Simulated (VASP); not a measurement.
A run of VASP 6.6.1:

File INCAR:

```
SYSTEM = C
ALGO = Normal ; EDIFF = 1E-7
EDIFFG = -0.005 ; ENCUT = 600
GGA = PS ; GGA_COMPAT = .False.
IBRION = 2 ; ISIF = 3
ISMEAR = -1 ; LASPH = .True.
LCHARG = .False. ; LREAL = .False.
LWAVE = .False. ; NELM = 120
NELMIN = 4 ; NSW = 32
PREC = Accurate ; PSTRESS = 3900.0
SIGMA = 0.08
```

File KPOINTS:

```
k-points
0
Gamma
  14 14 19
  0 0 0
```

POSCAR

```
C
1.0
    3.1463045280      0.0000000000      0.0000000000
   -1.5731522640      2.7247796493      0.0000000000
    0.0000000000      0.0000000000      1.3029508793
C
3
Direct
    0.0000000000      0.0000000000      0.0000000000
    0.3333333333      0.6666666667      0.5000000000
    0.6666666667      0.3333333333      0.5000000000
```

Potentials or basis: VASP PAW PBE potentials, release 64 (C).

Run with:

```sh
$ cat potpaw_PBE.64/C/POTCAR > POTCAR
$ mpirun -np 1 vasp_std > vasp.out
```

Hardware: 1 thread of Intel Xeon 8481C (shared host).

Problem. How long does it take, and how much memory?

Solution. Run time: 2.1 min on 1 thread of Intel Xeon 8481C, with other jobs on the host, peak memory 0.14 GiB. Counts: scf iterations 31, k points 240, ion steps 5.
